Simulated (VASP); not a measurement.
# ZnO in VASP: a series of runs, part 2 of 2

VASP 6.6.1.

**4. Single point, PBE (strain +4.0%)**

INCAR reads:

```
ALGO = Normal ; DIPOL = 0.5 0.5 0.333
EDIFF = 1E-6 ; ENCUT = 520
GGA = PE ; GGA_COMPAT = False
IDIPOL = 3 ; ISIF = 2
ISMEAR = -1 ; LASPH = True
LCHARG = False ; LDIPOL = True
LREAL = False ; LWAVE = False
NBANDS = 16 ; NELM = 120
NELMDL = -8 ; PREC = Accurate
SIGMA = 0.02
```

KPOINTS reads:

```
k-points
0
Gamma
  12 12 1
```

POSCAR reads:

```
ZnO
1.0
    3.3702260419      0.0000000000      0.0000000000
   -1.6851130209      2.9187013688      0.0000000000
    0.0000000000      0.0000000000     24.6000000000
Zn O
1 1
Direct
    0.3333333333      0.6666666667      0.3333333333
    0.6666666667      0.3333333333      0.3333333333
```

Potentials or basis: VASP PAW PBE potentials, release 64 (Zn, O).

The run is started by

```
cat potpaw_PBE.64/Zn/POTCAR potpaw_PBE.64/O/POTCAR > POTCAR
mpirun -np 1 vasp_std > vasp.out
```

OUTCAR:

```text
EDIFF = 1E-6
   ENCUT = 520
   GGA = PE
   ISIF = 2
   ISMEAR = -1
   LASPH = True
   LREAL = False
   NELM = 120
   NELMDL = -8
   PREC = Accurate

 ion  position               nearest neighbor table
   1  0.333  0.667  0.333-   2 1.95   2 1.95   2 1.95
   2  0.667  0.333  0.333-   1 1.95   1 1.95   1 1.95

  LATTYP: Found a hexagonal cell.
 ALAT       =     3.3702260419
 C/A-ratio  =     7.2992136712

  Lattice vectors:

 A1 = (   3.3702260419,   0.0000000000,   0.0000000000)
 A2 = (  -1.6851130209,   2.9187013688,   0.0000000000)
 A3 = (   0.0000000000,   0.0000000000,  24.6000000000)

Analysis of symmetry for initial positions (statically):
=====================================================================
 Subroutine PRICEL returns:
 Original cell was already a primitive cell.

 Routine SETGRP: Setting up the symmetry group for a
 hexagonal supercell.

 Subroutine GETGRP returns: Found 12 space group operations
 (whereof  6 operations were pure point group operations)
 out of a pool of 24 trial point group operations.

The static configuration has the point symmetry C_3v.
 The point group associated with its full space group is D_3h.

Analysis of symmetry for dynamics (positions and initial velocities):
[... 163 lines left out ...]
 Fermi energy:        -4.3834686671

 k-point     1 :       0.0000    0.0000    0.0000
  band No.  band energies     occupation
      1     -21.7594      2.00000
      2     -10.5740      2.00000
      3     -10.5740      2.00000
      4      -9.5165      2.00000
      5      -9.4815      2.00000
      6      -9.4815      2.00000
[... 338 lines left out ...]
      3      -9.8581      2.00000
      4      -9.5825      2.00000
      5      -9.5618      2.00000
      6      -8.9107      2.00000
[... 8 lines left out ...]
     15       5.9381      0.00000
     16       6.3847      0.00000

------------------------ aborting loop because EDIFF is reached ----------------------------------------

 vacuum level on the upper side and lower side of the slab       (xc-potential included)        -0.007        -0.007

  FORCE on cell =-STRESS in cart. coord.  units (eV):
  Direction    XX          YY          ZZ          XY          YZ          ZX
  --------------------------------------------------------------------------------------
  -------------------------------------------------------------------------------------
  Total       -1.9226215     -1.9226215     -0.0223686     -0.0000000      0.0000000      0.0000000
  in kB      -12.7297706    -12.7297706     -0.1481036     -0.0000000      0.0000000      0.0000000
  external PRESSURE =      -8.5358816 kB  Pullay stress =       0.0000000 kB

 VOLUME and BASIS-vectors are now :
 -----------------------------------------------------------------------------
  energy-cutoff  :      520.00
  volume of cell :      241.98
      direct lattice vectors                 reciprocal lattice vectors
     3.370226042  0.000000000  0.000000000     0.296716003  0.171309064  0.000000000
    -1.685113021  2.918701369  0.000000000     0.000000000  0.342618128  0.000000000
     0.000000000  0.000000000 24.600000000     0.000000000  0.000000000  0.040650407

 POSITION                                       TOTAL-FORCE (eV/Angst)
 -----------------------------------------------------------------------------------
     -0.00000      1.94580      8.20000         0.000000      0.000000      0.000000
      1.68511      0.97290      8.20000        -0.000000      0.000000     -0.000000
 -----------------------------------------------------------------------------------
    total drift:                               -0.000003      0.000002      0.000039

  FREE ENERGIE OF THE ION-ELECTRON SYSTEM (eV)
  ---------------------------------------------------
  free  energy   TOTEN  =        -8.4318790745 eV

  energy  without entropy=       -8.4318790745  energy(sigma->0) =       -8.43187907

 vacuum level on the upper side and lower side of the slab         0.622         0.622
```

OSZICAR:

```text
N       E                     dE             d eps       ncg     rms          rms(c)
DAV:   1     0.112327905736E+03    0.11233E+03   -0.67417E+03   624   0.830E+02
DAV:   2     0.743740746099E+01   -0.10489E+03   -0.95890E+02   800   0.193E+02
DAV:   3    -0.101793348873E+02   -0.17617E+02   -0.17497E+02   648   0.812E+01
[... 17 lines left out ...]
DAV:  21    -0.843185475820E+01   -0.18535E-04   -0.11914E-06   584   0.215E-02    0.207E-03
DAV:  22    -0.843186972364E+01   -0.14965E-04   -0.58482E-07   568   0.625E-03    0.438E-04
DAV:  23    -0.843187664245E+01   -0.69188E-05   -0.26516E-07   544   0.492E-03    0.773E-04
DAV:  24    -0.843187850976E+01   -0.18673E-05   -0.12198E-07   528   0.365E-03    0.258E-04
DAV:  25    -0.843187907453E+01   -0.56477E-06   -0.20880E-08   520   0.137E-03
   1 F= -.84318791E+01 E0= -.84318791E+01  d E =-.825780E-12
```

stdout:

```text
POSCAR found type information on POSCAR ZnO
 POSCAR found :  2 types and       2 ions
 scaLAPACK will be used
 LDA part: xc-table for (Slater+PW92), standard interpolation
 POSCAR, INCAR and KPOINTS ok, starting setup
 FFT: planning ... GRIDC
 FFT: planning ... GRID_SOFT
 FFT: planning ... GRID
 WAVECAR not read
 entering main loop
```

It took 2.1 min on 1 thread of Intel Xeon 8481C, shared host; peak memory 0.39 GiB.

What came out:

```
Free energy            : -8.4319 eV
Band gap on the k mesh : 1.61 eV
```

Caveat: the cell differs from its parent crystal (strain +4.0%).

**5. Summary**

| level | cell | cutoff (eV) | smearing | gap on the mesh (eV) |
| --- | --- | --- | --- | --- |
| r2SCAN | a = 3.176, b = 3.176, c = 24.600 Å, angles 90.0, 90.0, 120.0°, 2 atoms | 580 | gaussian 0.01 eV | 2.04 |
| PBE | a = 3.176, b = 3.176, c = 24.600 Å, angles 90.0, 90.0, 120.0°, 2 atoms | 520 | fermi-dirac 0.02 eV | 1.65 |
| PBE | a = 3.370, b = 3.370, c = 24.600 Å, angles 90.0, 90.0, 120.0°, 2 atoms | 520 | fermi-dirac 0.02 eV | 1.61 |

Alike in all rows: task single point; potentials or basis VASP PAW PBE potentials, release 64 (Zn, O); no spin polarisation; k mesh 12 × 12 × 1.

Caveats: the PAW data sets were made with another functional, which shifts forces and pressure a little (at least some runs).

Total energies depend on the potentials used, so only differences within one code and one set of settings carry meaning.
